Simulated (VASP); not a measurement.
# KPrI4 in VASP: a series of runs, part 2 of 2

VASP 6.6.1.

## Step 3: Single point, PBE

This run uses another cell than the first one, of 64.12 Å³/atom.

INCAR

```
SYSTEM = KPrI4
ALGO = Normal ; EDIFF = 1E-6
ENCUT = 500 ; GGA = PE
GGA_COMPAT = .FALSE. ; ISIF = 2
ISMEAR = 0 ; LASPH = .TRUE.
LCHARG = .TRUE. ; LELF = .TRUE.
LMAXMIX = 6 ; LREAL = .FALSE.
LVHAR = .TRUE. ; LWAVE = .FALSE.
NBANDS = 33 ; NELM = 200
PREC = Accurate ; SIGMA = 0.15
```

KPOINTS

```
k-points
0
G
  3 3 2
  0 0 0
```

POSCAR

```
KPrI4
1.0
    6.1609816964      0.0000000000      0.0000000000
    0.0000000000      6.1609816964      0.0000000000
    0.0000000000      0.0000000000     10.1353444899
K Pr I
1 1 4
Direct
    0.5000000000      0.5000000000      0.5000000000
    0.0000000000      0.0000000000      0.0000000000
    0.5000000000      0.0000000000      0.0000000000
    0.0000000000      0.5000000000      0.0000000000
    0.0000000000      0.0000000000      0.3081946722
    0.0000000000      0.0000000000      0.6918053278
```

Potentials or basis: VASP PAW PBE potentials, release 64 (K_sv, Pr_3, I), 4f in core.

Command:

```sh
$ cat potpaw_PBE.64/K_sv/POTCAR potpaw_PBE.64/Pr_3/POTCAR potpaw_PBE.64/I/POTCAR > POTCAR
$ mpirun -np 1 vasp_std > vasp.out
```

OUTCAR:

```text
SYSTEM = KPrI4
   EDIFF = 1E-6
   ENCUT = 500
   GGA = PE
   ISIF = 2
   ISMEAR = 0
   LASPH = .TRUE.
   LREAL = .FALSE.
   NELM = 200
   PREC = Accurate

 ion  position               nearest neighbor table
   1  0.500  0.500  0.500-
   2  0.000  0.000  0.000-   3 3.08   4 3.08   4 3.08   3 3.08   5 3.12   6 3.12
   3  0.500  0.000  0.000-   2 3.08   2 3.08
   4  0.000  0.500  0.000-   2 3.08   2 3.08
   5  0.000  0.000  0.308-   2 3.12
   6  0.000  0.000  0.692-   2 3.12

  LATTYP: Found a simple tetragonal cell.
 ALAT       =     6.1609816964
 C/A-ratio  =     1.6450859602

  Lattice vectors:

 A1 = (   6.1609816964,   0.0000000000,   0.0000000000)
 A2 = (   0.0000000000,   6.1609816964,   0.0000000000)
 A3 = (   0.0000000000,   0.0000000000,  10.1353444899)

Analysis of symmetry for initial positions (statically):
=====================================================================
 Subroutine PRICEL returns:
 Original cell was already a primitive cell.

 Routine SETGRP: Setting up the symmetry group for a
 simple tetragonal supercell.

 Subroutine GETGRP returns: Found 16 space group operations
 (whereof 16 operations were pure point group operations)
 out of a pool of 16 trial point group operations.

The static configuration has the point symmetry D_4h.

Analysis of symmetry for dynamics (positions and initial velocities):
=====================================================================
 Subroutine PRICEL returns:
 Original cell was already a primitive cell.

 Routine SETGRP: Setting up the symmetry group for a
 simple tetragonal supercell.

 Subroutine GETGRP returns: Found 16 space group operations
 (whereof 16 operations were pure point group operations)
 out of a pool of 16 trial point group operations.
[... 107 lines left out ...]
   IALGO  =     38    algorithm
   IMIX   =      4    mixing-type and parameters
     AMIX     =   0.40;   BMIX     =  1.00
     AMIX_MAG =   1.60;   BMIX_MAG =  1.00
  volume/ion in A,a.u.               =      64.12       432.70
  Fermi-wavevector in a.u.,A,eV,Ry     =   0.818042  1.545876  9.104928  0.669193
  Thomas-Fermi vector in A             =   1.928598
   LORBIT       =      0    0 simple, 1 ext, 2 COOP (PROOUT), +10 PAW based schemes
   GGA     = PE    functional components
   LHFCALC =     F    Hartree Fock is set to
   AEXX    =    0.0000 exact exchange contribution
   IVDW    =     0    specifies the selected vdW correction
   LEPSILON=     F    determine dielectric tensor
   LRPA    =     F    only Hartree local field effects (RPA)
 non-spin polarized calculation
 Gauss-broadening in eV      SIGMA  =   0.15
  energy-cutoff  :      500.00
  volume of cell :      384.71
 maximum number of plane-waves:      9782
 NGX is ok and might be reduce to    48

 number of electron      48.0000001 magnetization

 Free energy of the ion-electron system (eV)
  ---------------------------------------------------
  ext. energy  EPLUGINS =         0.00000000
  ---------------------------------------------------
  free energy    TOTEN  =       -19.50226312 eV

  energy without entropy =      -19.50226312  energy(sigma->0) =      -19.50226312

 E-fermi :   0.0483     XC(G=0):  -6.0330

 val. band max:       -0.6203498644   @ k =   0.0000   0.0000   0.0000
 cond. band min:       1.4116197257   @ k =   0.0000   0.0000   0.0000
 fundamental gap:      2.0319695901
 Fermi energy:         0.0483205651

 k-point     1 :       0.0000    0.0000    0.0000
  band No.  band energies     occupation
      1     -36.6908      2.00000
      2     -31.7197      2.00000
      3     -18.7120      2.00000
      4     -18.7120      2.00000
      5     -18.5708      2.00000
      6     -15.1632      2.00000
[... 205 lines left out ...]
     32       5.0781      0.00000
     33       5.1106      0.00000

------------------------ aborting loop because EDIFF is reached ----------------------------------------

  FORCE on cell =-STRESS in cart. coord.  units (eV):
  Direction    XX          YY          ZZ          XY          YZ          ZX
  --------------------------------------------------------------------------------------
  -------------------------------------------------------------------------------------
  Total        0.7744660      0.7744660      0.3899024      0.0000000      0.0000000     -0.0000000
  in kB        3.2253330      3.2253330      1.6237835      0.0000000      0.0000000     -0.0000000
  external PRESSURE =       2.6914832 kB  Pullay stress =       0.0000000 kB

 VOLUME and BASIS-vectors are now :
 -----------------------------------------------------------------------------
  energy-cutoff  :      500.00
  volume of cell :      384.71
      direct lattice vectors                 reciprocal lattice vectors
     6.160981696  0.000000000  0.000000000     0.162311795  0.000000000  0.000000000
     0.000000000  6.160981696  0.000000000     0.000000000  0.162311795  0.000000000
     0.000000000  0.000000000 10.135344490     0.000000000  0.000000000  0.098664629

 POSITION                                       TOTAL-FORCE (eV/Angst)
 -----------------------------------------------------------------------------------
      3.08049      3.08049      5.06767         0.000000     -0.000000      0.000000
      0.00000      0.00000      0.00000         0.000000     -0.000000      0.000000
      3.08049      0.00000      0.00000         0.000000     -0.000000      0.000000
      0.00000      3.08049      0.00000         0.000000     -0.000000      0.000000
      0.00000      0.00000      3.12366        -0.000000      0.000000      0.002339
      0.00000      0.00000      7.01169         0.000000      0.000000     -0.002339
 -----------------------------------------------------------------------------------
    total drift:                                0.000000     -0.000000      0.000000

  FREE ENERGIE OF THE ION-ELECTRON SYSTEM (eV)
  ---------------------------------------------------
  free  energy   TOTEN  =       -19.5022631190 eV

  energy  without entropy=      -19.5022631190  energy(sigma->0) =      -19.50226312
```

stdout:

```text
POSCAR found type information on POSCAR K PrI
 POSCAR found :  3 types and       6 ions
 scaLAPACK will be used
 LDA part: xc-table for (Slater+PW92), standard interpolation
 POSCAR, INCAR and KPOINTS ok, starting setup
 FFT: planning ... GRIDC
 FFT: planning ... GRID_SOFT
 FFT: planning ... GRID
 WAVECAR not read
 entering main loop
```

Wall time 72 s (1 thread of Intel Xeon 6975P-C (Granite Rapids), shared host); peak memory 0.48 GiB.

What came out:

| Quantity | Value |
| --- | --- |
| Free energy | -19.5023 eV |
| Pressure | 0.3 GPa |
| Band gap on the k mesh | 2.03 eV |

Forces on the atoms (eV/Å):
```
K    0.000  0.000  0.000
Pr   0.000  0.000  0.000
I    0.000  0.000  0.000
I    0.000  0.000  0.000
I    0.000  0.000  0.002
I    0.000  0.000 -0.002
```

Stress tensor (GPa, compression positive):
```
0.32 0.00 0.00
0.00 0.32 0.00
0.00 0.00 0.16
```

Levels at points of the mesh, in eV from the valence-band top:
| k point | band 22 | band 23 | band 24 | band 25 | band 26 | band 27 |
| --- | --- | --- | --- | --- | --- | --- |
| (0.00, 0.00, 0.00) | -0.66 | -0.66 | 0.00 | 2.03 | 2.73 | 2.81 |
| (0.00, 0.00, 0.50) | -0.80 | -0.45 | -0.45 | 2.03 | 2.68 | 2.68 |

Caveat: spin-orbit coupling is left out, which moves the levels of the heavy elements; the 4f electrons are frozen in the core, so they carry no moment and show no levels. A k mesh can miss the band edges.

The gap in the log of VASP goes by the Fermi energy; the results here count the filled bands.